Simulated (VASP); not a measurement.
# GeHSe2 in VASP: further runs

GeHSe2 is run at these levels: PBE+D3(BJ); tasks: single point.

Program: VASP 6.6.1. These are calculated values, not measurements. Logs are shortened: lines on timing, memory, paths and dates and some standing lists are left out, and cuts for length are marked.

### Step 1. The cell of the first run

The cell holds a slab with vacuum, 4 atoms: a = 3.491 Å, b = 3.491 Å, c = 20.370 Å, α = 90.00°, β = 90.00°, γ = 120.00°.

### Step 2. Single point, PBE+D3(BJ), collinear spin

INCAR

```
  ALGO = Normal
  DIPOL = 0.5 0.5 0.331
  EDIFF = 1E-6
  ENCUT = 410
  GGA = PE
  GGA_COMPAT = False
  IDIPOL = 3
  ISIF = 2
  ISMEAR = 0
  ISPIN = 2
  IVDW = 12
  LASPH = True
  LCHARG = True
  LDIPOL = True
  LELF = True
  LORBIT = 11
  LREAL = False
  LVACPOTAV = True
  LVHAR = True
  LWAVE = False
  MAGMOM = 0 0 0 1
  NBANDS = 26
  NELM = 200
  NELMDL = -8
  PREC = Accurate
  SIGMA = 0.1
```

KPOINTS

```
k-points
0
Gamma
  9 9 1
```

POSCAR

```
GeHSe2
1.0
    3.4909736799      0.0000000000      0.0000000000
   -1.7454868399      3.0232718907      0.0000000000
    0.0000000000      0.0000000000     20.3695043831
Ge Se H
1 2 1
Direct
    0.0000000000      0.0000000000      0.2790815174
    0.3333333333      0.6666666667      0.3617910502
    0.3333333333      0.6666666667      0.1963719845
    0.7777777778      0.2222222222      0.4879600503
```

Potentials or basis: VASP PAW PBE potentials, release 64 (Ge_d, Se, H).

The run is started by

```sh
$ cat potpaw_PBE.64/Ge_d/POTCAR potpaw_PBE.64/Se/POTCAR potpaw_PBE.64/H/POTCAR > POTCAR
$ mpirun -np 1 vasp_std > vasp.out
```

OUTCAR:

```text
EDIFF = 1E-6
   ENCUT = 410
   GGA = PE
   ISIF = 2
   ISMEAR = 0
   ISPIN = 2
   IVDW = 12
   LASPH = True
   LORBIT = 11
   LREAL = False
   NELM = 200
   NELMDL = -8
   PREC = Accurate
 IVDW          = 12

 ion  position               nearest neighbor table
   1  0.000  0.000  0.279-   2 2.63   2 2.63   2 2.63   3 2.63   3 2.63   3 2.63
   2  0.333  0.667  0.362-   1 2.63   1 2.63   1 2.63
   3  0.333  0.667  0.196-   1 2.63   1 2.63   1 2.63
   4  0.778  0.222  0.488-

  LATTYP: Found a hexagonal cell.
 ALAT       =     3.4909736799
 C/A-ratio  =     5.8349063187

  Lattice vectors:

 A1 = (   3.4909736799,   0.0000000000,   0.0000000000)
 A2 = (  -1.7454868399,   3.0232718907,   0.0000000000)
 A3 = (   0.0000000000,   0.0000000000,  20.3695043831)

Analysis of symmetry for initial positions (statically):
=====================================================================
 Subroutine PRICEL returns:
 Original cell was already a primitive cell.

 Routine SETGRP: Setting up the symmetry group for a
 hexagonal supercell.

 Subroutine GETGRP returns: Found  2 space group operations
 (whereof  2 operations were pure point group operations)
 out of a pool of 24 trial point group operations.

The static configuration has the point symmetry C_1h.

Analysis of symmetry for dynamics (positions and initial velocities):
=====================================================================
 Subroutine PRICEL returns:
 Original cell was already a primitive cell.

 Routine SETGRP: Setting up the symmetry group for a
 hexagonal supercell.

 Subroutine GETGRP returns: Found  2 space group operations
 (whereof  2 operations were pure point group operations)
 out of a pool of 24 trial point group operations.

The dynamic configuration has the point symmetry C_1h.

Analysis of structural, dynamic, and magnetic symmetry:
=====================================================================
 Subroutine PRICEL returns:
 Original cell was already a primitive cell.

 Routine SETGRP: Setting up the symmetry group for a
 hexagonal supercell.

 Subroutine GETGRP returns: Found  2 space group operations
 (whereof  2 operations were pure point group operations)
 out of a pool of 24 trial point group operations.

The overall configuration has the point symmetry C_1h.

 Subroutine INISYM returns: Found  2 space group operations
 (whereof  2 operations are pure point group operations),
 and found     1 'primitive' translations

----------------------------------------------------------------------------------------

                                     Primitive cell

  volume of cell :     214.9831

  direct lattice vectors                    reciprocal lattice vectors
     3.490973680  0.000000000  0.000000000     0.286453033  0.165383736  0.000000000
    -1.745486840  3.023271891  0.000000000     0.000000000  0.330767472  0.000000000
     0.000000000  0.000000000 20.369504383     0.000000000  0.000000000  0.049092996

  length of vectors
     3.490973680  3.490973680 20.369504383     0.330767472  0.330767472  0.049092996

  position of ions in fractional coordinates (direct lattice)
     0.000000000  0.000000000  0.279081517
     0.333333333  0.666666667  0.361791050
     0.333333333  0.666666667  0.196371984
     0.777777778  0.222222222  0.487960050

  ion indices of the primitive-cell ions
   primitive index   ion index
                 1           1
                 2           2
                 3           3
                 4           4

----------------------------------------------------------------------------------------

 KPOINTS: k-points

Automatic generation of k-mesh.
 Grid dimensions read from file:
 generate k-points for:    9    9    1

 Generating k-lattice:

  Cartesian coordinates                     Fractional coordinates (reciprocal lattice)
     0.031828115  0.018375971  0.000000000     0.111111111  0.000000000  0.000000000
     0.000000000  0.036751941  0.000000000     0.000000000  0.111111111  0.000000000
     0.000000000  0.000000000  0.049092996     0.000000000  0.000000000  1.000000000

  Length of vectors
     0.036751941  0.036751941  0.049092996

  Shift w.r.t. Gamma in fractional coordinates (k-lattice)
     0.000000000  0.000000000  0.000000000

 Subroutine IBZKPT returns following result:
 ===========================================

 Found     25 irreducible k-points:

 Following reciprocal coordinates:
            Coordinates               Weight
  0.000000  0.000000  0.000000      1.000000
  0.111111  0.000000  0.000000      4.000000
 -0.111111  0.111111  0.000000      2.000000
  0.222222  0.000000  0.000000      4.000000
 -0.222222  0.222222  0.000000      2.000000
  0.333333  0.000000  0.000000      4.000000
[... 16 lines left out ...]
 -0.222222 -0.444444  0.000000      4.000000
  0.444444  0.333333  0.000000      4.000000
   k-points           NKPTS =     25   k-points in BZ     NKDIM =     25   number of bands    NBANDS=     26
   number of dos      NEDOS =    301   number of ions     NIONS =      4
   total plane-waves  NPLWV =  80640
   dimension x,y,z NGX =    24 NGY =   24 NGZ =  140
   dimension x,y,z NGXF=    48 NGYF=   48 NGZF=  280
   ions per type =               1   2   1
   NGX,Y,Z   is equivalent  to a cutoff of  11.43, 11.43, 11.43 a.u.
   NGXF,Y,Z  is equivalent  to a cutoff of  22.86, 22.86, 22.85 a.u.
 SYSTEM =  unknown system
   PREC   = accura    normal or accurate (medium, high low for compatibility)
   ISTART =      0    job   : 0-new  1-cont  2-samecut
   ICHARG =      2    charge: 1-file 2-atom 10-const
   ISPIN  =      2    spin polarized calculation?
   LNONCOLLINEAR =      F non collinear calculations
   LSORBIT =      F    spin-orbit coupling
   LASPH  =      T    aspherical Exc in radial PAW
   ENCUT  =  410.0 eV  30.13 Ry    5.49 a.u.   5.76  5.76 33.63*2*pi/ulx,y,z
   NELM   =    200;   NELMIN=  2; NELMDL= -8     # of ELM steps
   EDIFF  = 0.1E-05   stopping-criterion for ELM
   LREAL  =      F    real-space projection
   EDIFFG = 0.1E-04   stopping-criterion for IOM
   NSW    =      0    number of steps for IOM
   IBRION =     -1    ionic relax: 0-MD 1-quasi-New 2-CG
   NFREE  =      0    steps in history (QN), initial steepest desc. (CG)
   ISIF   =      2    stress and relaxation
   ISYM   =      2    0-nonsym 1-usesym 2-fastsym
   POTIM  = 0.5000    time-step for ionic-motion
   TEBEG  =    0.0;   TEEND  =   0.0 temperature during run
   PSTRESS=    0.0 pullay stress
   NELECT =      27.0000    total number of electrons
   NUPDOWN=      -1.0000    fix difference up-down
   EMIN   =  10.00;   EMAX   =-10.00  energy-range for DOS
   EFERMI =   0.00;   METHOD = LEGACY
   ISMEAR =     0;   SIGMA  =   0.10  broadening in eV -4-tet -1-fermi 0-gaus
   EFERMI_NEDOS =   21; number of points for ismear=-14 and -15
   IALGO  =     38    algorithm
   IMIX   =      4    mixing-type and parameters
     AMIX     =   0.40;   BMIX     =  1.00
     AMIX_MAG =   1.60;   BMIX_MAG =  1.00
  volume/ion in A,a.u.               =      53.75       362.69
  Fermi-wavevector in a.u.,A,eV,Ry     =   0.819838  1.549269  9.144941  0.672134
  Thomas-Fermi vector in A             =   1.930714
   LORBIT       =     11    0 simple, 1 ext, 2 COOP (PROOUT), +10 PAW based schemes
   GGA     = PE    functional components
   LHFCALC =     F    Hartree Fock is set to
   AEXX    =    0.0000 exact exchange contribution
   IVDW    =    12    specifies the selected vdW correction
   LEPSILON=     F    determine dielectric tensor
   LRPA    =     F    only Hartree local field effects (RPA)
 spin polarized calculation
 Gauss-broadening in eV      SIGMA  =   0.10
  energy-cutoff  :      410.00
  volume of cell :      214.98
 maximum number of plane-waves:      4072
   NGX = 11   NGY = 11   NGZ = 67

 dipolmoment           0.000000      0.000000     -0.000540 electrons x Angstroem

 number of electron      26.9999966 magnetization       0.9471209

 dipolmoment           0.000000      0.000000      0.006628 electrons x Angstroem

 Free energy of the ion-electron system (eV)
  ---------------------------------------------------
  ext. energy  EPLUGINS =         0.00000000
  ---------------------------------------------------
  free energy    TOTEN  =       -12.13049847 eV

  energy without entropy =      -12.11520900  energy(sigma->0) =      -12.12285373

 E-fermi :  -2.3212     XC(G=0):  -3.9647

 val. band max:       -2.3283245134   @ k =  -0.1111   0.2222   0.0000
 cond. band min:      -2.2971184505   @ k =  -0.2222   0.2222   0.0000
 fundamental gap:      0.0312060630
 Fermi energy:        -2.3211985061

 spin component 1

 k-point     1 :       0.0000    0.0000    0.0000
  band No.  band energies     occupation
      1     -27.3104      1.00000
      2     -27.3104      1.00000
      3     -27.2648      1.00000
      4     -27.2647      1.00000
      5     -27.2590      1.00000
      6     -17.1276      1.00000
[... 17 lines left out ...]
     24       6.8717      0.00000
     25       7.0594      0.00000

 k-point     2 :       0.1111    0.0000    0.0000
  band No.  band energies     occupation
      1     -27.3110      1.00000
      2     -27.3078      1.00000
      3     -27.2669      1.00000
      4     -27.2652      1.00000
      5     -27.2577      1.00000
      6     -16.9741      1.00000
[... 17 lines left out ...]
     24       6.4935      0.00000
     25       6.6457      0.00000
[... 586 lines left out ...]
     24       6.9722      0.00000
     25       7.4740      0.00000

 k-point    24 :       0.4444    0.3333    0.0000
  band No.  band energies     occupation
      1     -27.3084      1.00000
      2     -27.2939      1.00000
      3     -27.2808      1.00000
      4     -27.2717      1.00000
      5     -27.2460      1.00000
      6     -15.0752      1.00000
[... 17 lines left out ...]
     24       7.1049      0.00000
     25       7.5959      0.00000

 [... further k-points ...]

 spin component 2

 k-point     1 :       0.0000    0.0000    0.0000
  band No.  band energies     occupation
      1     -27.3118      1.00000
      2     -27.3117      1.00000
      3     -27.2657      1.00000
      4     -27.2654      1.00000
      5     -27.2601      1.00000
      6     -17.1229      1.00000
[... 17 lines left out ...]
     24       7.1856      0.00000
     25       7.3035      0.00000

 k-point     2 :       0.1111    0.0000    0.0000
  band No.  band energies     occupation
      1     -27.3124      1.00000
      2     -27.3092      1.00000
      3     -27.2676      1.00000
      4     -27.2660      1.00000
      5     -27.2588      1.00000
      6     -16.9694      1.00000
[... 17 lines left out ...]
     24       6.7081      0.00000
     25       6.8306      0.00000
[... 586 lines left out ...]
     24       7.3387      0.00000
     25       8.0007      0.00000

 k-point    24 :       0.4444    0.3333    0.0000
  band No.  band energies     occupation
      1     -27.3098      1.00000
      2     -27.2953      1.00000
      3     -27.2817      1.00000
      4     -27.2724      1.00000
      5     -27.2471      1.00000
      6     -15.0697      1.00000
[... 17 lines left out ...]
     24       7.2915      0.00000
     25       8.0512      0.00000

 [... further k-points ...]

 [bands above 25 left out]

------------------------ aborting loop because EDIFF is reached ----------------------------------------

 Edisp (eV)   -0.83863

 E8    (eV) :    -0.3634

  FORCE on cell =-STRESS in cart. coord.  units (eV):
  Direction    XX          YY          ZZ          XY          YZ          ZX
  --------------------------------------------------------------------------------------
  -------------------------------------------------------------------------------------
  Total       0.10776     0.11862    -0.52656     0.00941    -0.01429     0.02475
  in kB       0.80310     0.88406    -3.92420     0.07011    -0.10648     0.18442
  external pressure =       -0.75 kB  Pullay stress =        0.00 kB

 VOLUME and BASIS-vectors are now :
 -----------------------------------------------------------------------------
  energy-cutoff  :      410.00
  volume of cell :      214.98
      direct lattice vectors                 reciprocal lattice vectors
     3.490973680  0.000000000  0.000000000     0.286453033  0.165383736  0.000000000
    -1.745486840  3.023271891  0.000000000     0.000000000  0.330767472  0.000000000
     0.000000000  0.000000000 20.369504383     0.000000000  0.000000000  0.049092996

 POSITION                                       TOTAL-FORCE (eV/Angst)
 -----------------------------------------------------------------------------------
      0.00000      0.00000      5.68475        -0.008317      0.004802      0.005498
     -0.00000      2.01551      7.36950         0.013046     -0.007532      0.001377
     -0.00000      2.01551      4.00000        -0.003863      0.002230      0.065666
      2.32732      0.67184      9.93950        -0.000866      0.000500     -0.072541
 -----------------------------------------------------------------------------------
    total drift:                               -0.000010      0.000005      0.002131

  FREE ENERGIE OF THE ION-ELECTRON SYSTEM (eV)
  ---------------------------------------------------
  free  energy   TOTEN  =       -12.9691249224 eV

  energy  without entropy=      -12.9538354539  energy(sigma->0) =      -12.96148019

 vacuum level on the upper side and lower side of the slab         3.223         3.110

 total charge

# of ion       s       p       d       tot
------------------------------------------
    1        1.142   0.946  10.085  12.172
    2        1.499   2.229   0.036   3.764
    3        1.497   2.236   0.035   3.768
    4        0.380   0.000   0.000   0.380
--------------------------------------------------
tot          4.518   5.412  10.155  20.084

 magnetization (x)

# of ion       s       p       d       tot
------------------------------------------
    1       -0.006   0.004   0.001  -0.001
    2        0.004   0.004   0.001   0.009
    3        0.000   0.000   0.000   0.000
    4        0.371   0.000   0.000   0.371
--------------------------------------------------
tot          0.369   0.009   0.001   0.380
```

Wall time 7.1 min (1 thread of Oxide Virtual Turin-like, shared host); peak memory 0.39 GiB.

What came out:

| Property | Result |
| --- | --- |
| Free energy | -12.9691 eV |
| Largest force | 0.073 eV/Å |
| Net moment | 0.95 μB per cell |
| Site moments | Ge -0.00; Se +0.01, +0.00; H +0.37 μB |
| Valence electrons inside the program's atomic spheres | Ge 12.17; Se 3.76, 3.77; H 0.38 |
| Dispersion energy per atom | -0.210 eV |

Forces in eV/Å, atoms in the order of the input:
```
Ge  -0.008  0.005  0.005
Se   0.013 -0.008  0.001
Se  -0.004  0.002  0.066
H   -0.001  0.001 -0.073
```

Levels at points of the mesh, in eV from the Fermi level:
Spin up:
| k point | band 11 | band 12 | band 13 | band 14 | band 15 | band 16 | band 17 | band 18 |
| --- | --- | --- | --- | --- | --- | --- | --- | --- |
| (0.00, 0.00, 0.00) | -0.44 | -0.44 | 0.57 | 0.57 | 0.91 | 4.00 | 4.00 | 4.30 |
Spin down:
```csv
k point,band 9,band 10,band 11,band 12,band 13,band 14,band 15,band 16,band 17,band 18
"(0.00, 0.00, 0.00)",-2.57,-0.44,-0.44,0.45,0.57,0.57,2.33,4.00,4.00,4.37
```

Caveat: a moment this small can come from the mesh or the smearing.

### Step 3. Single point, PBE+D3(BJ), collinear spin

INCAR

```
SYSTEM = GeHSe2
PREC = Accurate
ENCUT = 410
EDIFF = 1E-6
ISMEAR = 0
SIGMA = 0.1
LREAL = .FALSE.
LASPH = .TRUE.
NELM = 200
ALGO = Normal
ISIF = 2
LWAVE = .FALSE.
LCHARG = .FALSE.
ISPIN = 2
MAGMOM = 0 0 0 1
LORBIT = 11
LDIPOL = .TRUE.
IDIPOL = 3
DIPOL = 0.5 0.5 0.320
GGA = PE
IVDW = 12
NBANDS = 26
GGA_COMPAT = .FALSE.
NELMDL = -8
```

KPOINTS

```
regular mesh
0
G
  9 9 1
  0 0 0
```

Edit POSCAR of step 2 so:

```diff
@@ -11,2 +11,2 @@
     0.3333333333      0.6666666667      0.1963719845
-    0.7777777778      0.2222222222      0.4879600503
+    1.2222222222     -0.2222222222      0.4437763538
```

Potentials or basis: VASP PAW PBE potentials, release 64 (Ge_d, Se, H).

The run is started by

```sh
$ cat potpaw_PBE.64/Ge_d/POTCAR potpaw_PBE.64/Se/POTCAR potpaw_PBE.64/H/POTCAR > POTCAR
$ mpirun -np 1 vasp_std > vasp.out
```

Wall time 4.5 min (1 thread of Oxide Virtual Turin-like, shared host); peak memory 0.39 GiB.

The run converged. Its results:

```
Free energy                                           : -14.2395 eV
Largest force                                         : 3.132 eV/Å
Net moment                                            : 0.00 μB per cell
Valence electrons inside the program's atomic spheres : Ge 12.23; Se 3.78, 3.76; H 0.43
Dispersion energy per atom                            : -0.210 eV
```

Forces on the atoms (eV/Å):
```
Ge   0.262 -0.151 -1.385
Se  -0.674  0.389  3.034
Se  -0.136  0.079  0.523
H    0.549 -0.317 -2.172
```

Levels at points of the mesh, in eV from the Fermi level:
Spin up:
```csv
k point,band 10,band 11,band 12,band 13,band 14,band 15,band 16,band 17,band 18,band 19
"(0.00, 0.00, 0.00)",-0.95,-0.61,-0.40,0.44,0.46,1.92,3.94,3.95,4.13,4.34
```
Spin down:
```tsv
k point	band 12	band 13	band 14	band 15	band 16	band 17
(0.00, 0.00, 0.00)	-0.40	0.44	0.46	1.92	3.94	3.95
```
